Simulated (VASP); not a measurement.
# AlBP2 (P-4m2) in VASP: notebook

AlBP2 is run at these levels: PBE; tasks: single point, relaxation of cell and atoms.

All numbers are computed with VASP 6.6.1; they aren't measurements. Logs are shortened: lines on timing, memory, paths and dates and some standing lists are left out, and cuts for length are marked.

## Step 1: The cell of the first run

The structure is tetragonal, space group P-4m2 (No. 115). Conventional cell: a = 3.553 Å, b = 3.553 Å, c = 5.024 Å, α = 90.00°, β = 90.00°, γ = 90.00°. Within 2.9 Å of Al (site symmetry -4m2) lie 4 P at 2.18 Å. Within 2.9 Å of B (site symmetry -4m2) lie 4 P at 2.18 Å. P (site symmetry 2mm) has 2 Al at 2.18 Å and 2 B at 2.18 Å within 2.9 Å.

## Step 2: Single point, PBE

INCAR

```
SYSTEM = AlBP2
ALGO = Normal
EDIFF = 1E-6
ENCUT = 500
GGA = PE
GGA_COMPAT = .FALSE.
ISIF = 2
ISMEAR = 0
LASPH = .TRUE.
LCHARG = .FALSE.
LREAL = .FALSE.
LWAVE = .FALSE.
NBANDS = 16
NELM = 120
PREC = Accurate
SIGMA = 0.1
```

KPOINTS

```
k-points
0
G
  6 6 4
  0 0 0
```

POSCAR

```
AlBP2
1.0
    3.5525033700      0.0000000000      0.0000000000
    0.0000000000      3.5525033700      0.0000000000
    0.0000000000      0.0000000000      5.0239984400
Al B P
1 1 2
Direct
    0.5000000000      0.5000000000      0.5000000000
    0.0000000000      0.0000000000      0.0000000000
    0.0000000000      0.5000000000      0.2500000000
    0.5000000000      0.0000000000      0.7500000000
```

Potentials or basis: VASP PAW PBE potentials, release 64 (Al, B, P).

The run is started by

```
cat potpaw_PBE.64/Al/POTCAR potpaw_PBE.64/B/POTCAR potpaw_PBE.64/P/POTCAR > POTCAR
mpirun -np 1 vasp_std > vasp.out
```

OUTCAR:

```text
SYSTEM = AlBP2
   EDIFF = 1E-6
   ENCUT = 500
   GGA = PE
   ISIF = 2
   ISMEAR = 0
   LASPH = .TRUE.
   LREAL = .FALSE.
   NELM = 120
   PREC = Accurate

 ion  position               nearest neighbor table
   1  0.500  0.500  0.500-   3 2.18   4 2.18   4 2.18   3 2.18
   2  0.000  0.000  0.000-   3 2.18   4 2.18   3 2.18   4 2.18
   3  0.000  0.500  0.250-   1 2.18   2 2.18   2 2.18   1 2.18
   4  0.500  0.000  0.750-   1 2.18   2 2.18   1 2.18   2 2.18

  LATTYP: Found a simple tetragonal cell.
 ALAT       =     3.5525033700
 C/A-ratio  =     1.4142135606

  Lattice vectors:

 A1 = (   3.5525033700,   0.0000000000,   0.0000000000)
 A2 = (   0.0000000000,   3.5525033700,   0.0000000000)
 A3 = (   0.0000000000,   0.0000000000,   5.0239984400)

Analysis of symmetry for initial positions (statically):
=====================================================================
 Subroutine PRICEL returns:
 Original cell was already a primitive cell.

 Routine SETGRP: Setting up the symmetry group for a
 simple tetragonal supercell.

 Subroutine GETGRP returns: Found  8 space group operations
 (whereof  8 operations were pure point group operations)
 out of a pool of 16 trial point group operations.

The static configuration has the point symmetry D_2d.

Analysis of symmetry for dynamics (positions and initial velocities):
=====================================================================
 Subroutine PRICEL returns:
 Original cell was already a primitive cell.

 Routine SETGRP: Setting up the symmetry group for a
 simple tetragonal supercell.

 Subroutine GETGRP returns: Found  8 space group operations
 (whereof  8 operations were pure point group operations)
 out of a pool of 16 trial point group operations.

The dynamic configuration has the point symmetry D_2d.

 Subroutine INISYM returns: Found  8 space group operations
 (whereof  8 operations are pure point group operations),
 and found     1 'primitive' translations

----------------------------------------------------------------------------------------

                                     Primitive cell

  volume of cell :      63.4043

  direct lattice vectors                    reciprocal lattice vectors
     3.552503370  0.000000000  0.000000000     0.281491640  0.000000000  0.000000000
     0.000000000  3.552503370  0.000000000     0.000000000  0.281491640  0.000000000
[... 91 lines left out ...]
   EDIFFG = 0.1E-04   stopping-criterion for IOM
   NSW    =      0    number of steps for IOM
   IBRION =     -1    ionic relax: 0-MD 1-quasi-New 2-CG
   NFREE  =      0    steps in history (QN), initial steepest desc. (CG)
   ISIF   =      2    stress and relaxation
   ISYM   =      2    0-nonsym 1-usesym 2-fastsym
   POTIM  = 0.5000    time-step for ionic-motion
   TEBEG  =    0.0;   TEEND  =   0.0 temperature during run
   PSTRESS=    0.0 pullay stress
   NELECT =      16.0000    total number of electrons
   NUPDOWN=      -1.0000    fix difference up-down
   EMIN   =  10.00;   EMAX   =-10.00  energy-range for DOS
   EFERMI =   0.00;   METHOD = LEGACY
   ISMEAR =     0;   SIGMA  =   0.10  broadening in eV -4-tet -1-fermi 0-gaus
   EFERMI_NEDOS =   21; number of points for ismear=-14 and -15
   IALGO  =     38    algorithm
   IMIX   =      4    mixing-type and parameters
     AMIX     =   0.40;   BMIX     =  1.00
     AMIX_MAG =   1.60;   BMIX_MAG =  1.00
  volume/ion in A,a.u.               =      15.85       106.97
  Fermi-wavevector in a.u.,A,eV,Ry     =   1.034527  1.954973 14.561593  1.070247
  Thomas-Fermi vector in A             =   2.168827
   LORBIT       =      0    0 simple, 1 ext, 2 COOP (PROOUT), +10 PAW based schemes
   GGA     = PE    functional components
   LHFCALC =     F    Hartree Fock is set to
   AEXX    =    0.0000 exact exchange contribution
   IVDW    =     0    specifies the selected vdW correction
   LEPSILON=     F    determine dielectric tensor
   LRPA    =     F    only Hartree local field effects (RPA)
 non-spin polarized calculation
 Gauss-broadening in eV      SIGMA  =   0.10
  energy-cutoff  :      500.00
  volume of cell :       63.40
 maximum number of plane-waves:      1634
 NGX is ok and might be reduce to    28

 number of electron      15.9999997 magnetization

 Free energy of the ion-electron system (eV)
  ---------------------------------------------------
  ext. energy  EPLUGINS =         0.00000000
  ---------------------------------------------------
  free energy    TOTEN  =       -21.25828490 eV

  energy without entropy =      -21.25828490  energy(sigma->0) =      -21.25828490

 E-fermi :   6.1908     XC(G=0):  -9.9323

 val. band max:        5.8079368395   @ k =   0.0000   0.0000   0.0000
 cond. band min:       6.5649986572   @ k =   0.5000   0.5000   0.0000
 fundamental gap:      0.7570618177
 Fermi energy:         6.1907687297

 k-point     1 :       0.0000    0.0000    0.0000
  band No.  band energies     occupation
      1      -7.3861      2.00000
      2      -4.0415      2.00000
      3      -1.0651      2.00000
      4       2.8000      2.00000
      5       2.8000      2.00000
      6       5.4333      2.00000
[... 433 lines left out ...]
      3      -1.5545      2.00000
      4      -0.9657      2.00000
      5       4.3235      2.00000
      6       4.4516      2.00000
[... 8 lines left out ...]
     15      14.9097      0.00000
     16      14.9395      0.00000

 [... further k-points ...]

------------------------ aborting loop because EDIFF is reached ----------------------------------------

  FORCE on cell =-STRESS in cart. coord.  units (eV):
  Direction    XX          YY          ZZ          XY          YZ          ZX
  --------------------------------------------------------------------------------------
  -------------------------------------------------------------------------------------
  Total        3.2093501      3.2093501      2.6444910      0.0000000      0.0000000      0.0000000
  in kB       81.0978221     81.0978221     66.8242639      0.0000000      0.0000000      0.0000000
  external PRESSURE =      76.3399694 kB  Pullay stress =       0.0000000 kB

 VOLUME and BASIS-vectors are now :
 -----------------------------------------------------------------------------
  energy-cutoff  :      500.00
  volume of cell :       63.40
      direct lattice vectors                 reciprocal lattice vectors
     3.552503370  0.000000000  0.000000000     0.281491640  0.000000000  0.000000000
     0.000000000  3.552503370  0.000000000     0.000000000  0.281491640  0.000000000
     0.000000000  0.000000000  5.023998440     0.000000000  0.000000000  0.199044648

 POSITION                                       TOTAL-FORCE (eV/Angst)
 -----------------------------------------------------------------------------------
      1.77625      1.77625      2.51200         0.000000      0.000000      0.000000
      0.00000      0.00000      0.00000        -0.000000      0.000000      0.000000
      0.00000      1.77625      1.25600        -0.000000      0.000000     -4.430667
      1.77625      0.00000      3.76800        -0.000000     -0.000000      4.430667
 -----------------------------------------------------------------------------------
    total drift:                               -0.000000     -0.000000     -0.000000

  FREE ENERGIE OF THE ION-ELECTRON SYSTEM (eV)
  ---------------------------------------------------
  free  energy   TOTEN  =       -21.2582849013 eV

  energy  without entropy=      -21.2582849006  energy(sigma->0) =      -21.25828490
```

stdout:

```text
POSCAR found type information on POSCAR AlB P
 POSCAR found :  3 types and       4 ions
 scaLAPACK will be used
 LDA part: xc-table for (Slater+PW92), standard interpolation
 POSCAR, INCAR and KPOINTS ok, starting setup
 FFT: planning ... GRIDC
 FFT: planning ... GRID_SOFT
 FFT: planning ... GRID
 WAVECAR not read
 entering main loop
```

It took 23 s on 1 thread of Intel Xeon 8481C, shared host; peak memory 0.19 GiB.

What came out:

```yaml
Free_energy: -21.2583 eV
Pressure: 7.6 GPa
Largest_force: 4.431 eV/Å
Band_gap_on_the_k_mesh: 0.76 eV (least direct gap 1.45 eV)
```

Forces on the atoms (eV/Å):
```
Al   0.000  0.000  0.000
B    0.000  0.000  0.000
P    0.000  0.000 -4.431
P    0.000  0.000  4.431
```

Levels at points of the mesh, in eV from the valence-band top:
```csv
k point,band 4,band 5,band 6,band 7,band 8,band 9,band 10,band 11,band 12,band 13
"(0.00, 0.00, 0.00)",-3.01,-3.01,-0.37,0.00,0.00,1.45,1.83,3.43,3.45,3.45
"(0.50, 0.00, 0.00)",-4.94,-3.98,-3.86,-1.63,-1.07,3.13,3.65,4.89,5.30,6.82
"(0.50, 0.50, 0.00)",-6.26,-3.23,-3.02,-3.02,-2.72,0.76,1.36,1.36,2.97,9.12
"(0.00, 0.00, 0.50)",-2.96,-2.23,-2.23,-1.62,-1.62,1.86,1.96,4.40,4.46,5.50
"(0.50, 0.00, 0.50)",-6.77,-1.48,-1.36,-1.18,-0.98,1.70,3.64,4.12,4.17,4.47
"(0.50, 0.50, 0.50)",-5.75,-4.53,-3.98,-3.95,-3.95,4.33,5.01,5.01,5.34,6.08
```

Caveat: the cell stands under pressure; semilocal functionals underestimate gaps, and a narrow one can read as zero; forces of over 1 eV/Å act on the atoms, so gaps and moduli don't describe the material at rest. A k mesh can miss the band edges.

## Step 3: Relaxation of cell and atoms, PBE

This run uses another cell than the first one, of 16.05 Å³/atom.

INCAR

```
PREC = Accurate ; ENCUT = 500
EDIFF = 1E-7 ; ISMEAR = 0
SIGMA = 0.02 ; LREAL = F
LASPH = T ; NELM = 120
ALGO = Normal ; ISIF = 3
LWAVE = F ; LCHARG = F
GGA = PE ; IBRION = 2
NSW = 100 ; EDIFFG = -0.01
GGA_COMPAT = F ; NELMIN = 4
```

KPOINTS

```
Automatic mesh
0
Gamma
  8 8 6
```

POSCAR

```
AlBP2
1.0
    3.5018370889      0.0000000000      0.0000000000
    0.0000000000      3.5018370889      0.0000000000
    0.0000000000      0.0000000000      5.2338067514
Al B P
1 1 2
Direct
    0.5000000000      0.5000000000      0.5000000000
    0.0000000000      0.0000000000      0.0000000000
    0.0000000000      0.5000000000      0.2077672690
    0.5000000000      0.0000000000      0.7922327310
```

Potentials or basis: VASP PAW PBE potentials, release 64 (Al, B, P).

The run is started by

```
cat potpaw_PBE.64/Al/POTCAR potpaw_PBE.64/B/POTCAR potpaw_PBE.64/P/POTCAR > POTCAR
mpirun -np 1 vasp_std > vasp.out
```

Run time: 68 s. Hardware: 1 thread of Intel Xeon 8481C, shared host; peak memory 0.2 GiB.

The run converged. Its results:

```yaml
Free_energy: -22.2568 eV
Relaxed_volume: 16.01 Å³/atom
Relaxed_cell: a = 3.498 Å, b = 3.498 Å, c = 5.237 Å, α = 90.00°, β = 90.00°, γ = 90.00°
Space_group_after_relaxing_to_0.1_Å: P-4m2 (No. 115)
Energy_gained_by_relaxing: 0.0 meV/atom
Ionic_steps: 4
Pressure_after_relaxing: 0.0 GPa
Band_gap_on_the_k_mesh: 0.77 eV
```

Forces in eV/Å, atoms in the order of the input:
```
Al   0.000  0.000  0.000
B    0.000  0.000  0.000
P    0.000  0.000 -0.003
P    0.000  0.000  0.003
```

The path:
| step | energy change (eV) | largest force (eV/Å) | pressure (GPa) | volume (Å³) |
| --- | --- | --- | --- | --- |
| 1 | 0.0000 | 0.0108 | -0.18 | 64.18 |
| 2 | -0.0001 | 0.0086 | 0.10 | 64.01 |
| 3 | -0.0001 | 0.0046 | 0.04 | 64.05 |
| 4 | -0.0001 | 0.0030 | 0.01 | 64.06 |

Final structure:
```yaml
crystal:
  lattice:
    - [3.49751, 0.00000, 0.00000]
    - [0.00000, 3.49751, 0.00000]
    - [0.00000, 0.00000, 5.23679]
  atoms:
    - { symbol: Al, position: [0.50000, 0.50000, 0.50000] }
    - { symbol: B, position: [0.00000, 0.00000, 0.00000] }
    - { symbol: P, position: [0.00000, 0.50000, 0.20782] }
    - { symbol: P, position: [0.50000, 0.00000, 0.79218] }
```

Levels at points of the mesh, in eV from the valence-band top:
| k point | band 6 | band 7 | band 8 | band 9 | band 10 | band 11 |
| --- | --- | --- | --- | --- | --- | --- |
| (0.00, 0.00, 0.00) | -0.59 | 0.00 | 0.00 | 0.77 | 1.06 | 3.40 |
| (0.50, 0.00, 0.00) | -4.06 | -2.71 | -0.63 | 2.41 | 3.70 | 4.24 |
| (0.50, 0.50, 0.00) | -3.68 | -3.68 | -2.92 | 0.93 | 0.93 | 1.18 |
| (0.00, 0.00, 0.50) | -3.46 | -0.95 | -0.95 | 1.20 | 1.64 | 3.78 |
| (0.50, 0.00, 0.50) | -1.89 | -1.81 | -0.54 | 1.26 | 2.83 | 3.25 |
| (0.50, 0.50, 0.50) | -4.69 | -4.41 | -4.41 | 3.99 | 3.99 | 4.13 |

Caveat: semilocal functionals underestimate gaps, and a narrow one can read as zero. A k mesh can miss the band edges.
